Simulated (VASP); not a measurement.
Input of a VASP 6.6.1 run:

The input INCAR:

```
PREC = Accurate ; ENCUT = 520
EDIFF = 1E-6 ; ISMEAR = 0
SIGMA = 0.1 ; LREAL = False
LASPH = True ; NELM = 100
ALGO = Normal ; ISIF = 2
LWAVE = False ; LCHARG = False
LDIPOL = True ; IDIPOL = 3
DIPOL = 0.5 0.5 0.311 ; GGA = PE
NBANDS = 47
```

File KPOINTS:

```
Automatic mesh
0
Gamma
  6 6 1
```

File POSCAR:

```
Ti3H
1.0
    4.6037402164      0.0000000000      0.0000000000
   -2.3018701082      3.9869559799      0.0000000000
    0.0000000000      0.0000000000     22.4968206792
Ti H
6 2
Direct
    0.6666666667      0.3333333333      0.1778029019
    0.3333333333      0.6666666667      0.2195747837
    0.0000000000      0.0000000000      0.2613466656
    0.6666666667      0.3333333333      0.2980472718
    0.3333333333      0.6666666667      0.3304570052
    0.0000000000      0.0000000000      0.3776898434
    0.3717347261      1.0000000000      0.4119169020
    0.6282652739      1.0000000000      0.4119169020
```

Potentials or basis: VASP PAW PBE potentials, release 64 (Ti_sv, H).

Launch:

```bash
$ cat potpaw_PBE.64/Ti_sv/POTCAR potpaw_PBE.64/H/POTCAR > POTCAR
$ mpirun -np 1 vasp_std > vasp.out
```

Question: Estimate the largest force.

Answer: 2.036 eV/Å.

Question: Predict the band gap on the k mesh.

Answer: Zero (bands 37 and 38 overlap by 0.18 eV).

Forces on the atoms (eV/Å):
```
Ti   0.000 -0.010  0.115
Ti   0.000  0.088  0.306
Ti   0.000 -0.105 -0.862
Ti   0.000 -0.050 -0.341
Ti   0.000  0.990  1.779
Ti   0.000  0.126  0.223
H   -0.255 -0.519 -0.610
H    0.255 -0.519 -0.610
```

Cost: the PBE single point behind this (8 atoms in its input) took 6.8 min on one MPI rank of AMD EPYC 9R45 (Zen 5). The host was shared with other jobs, which can slow a run.
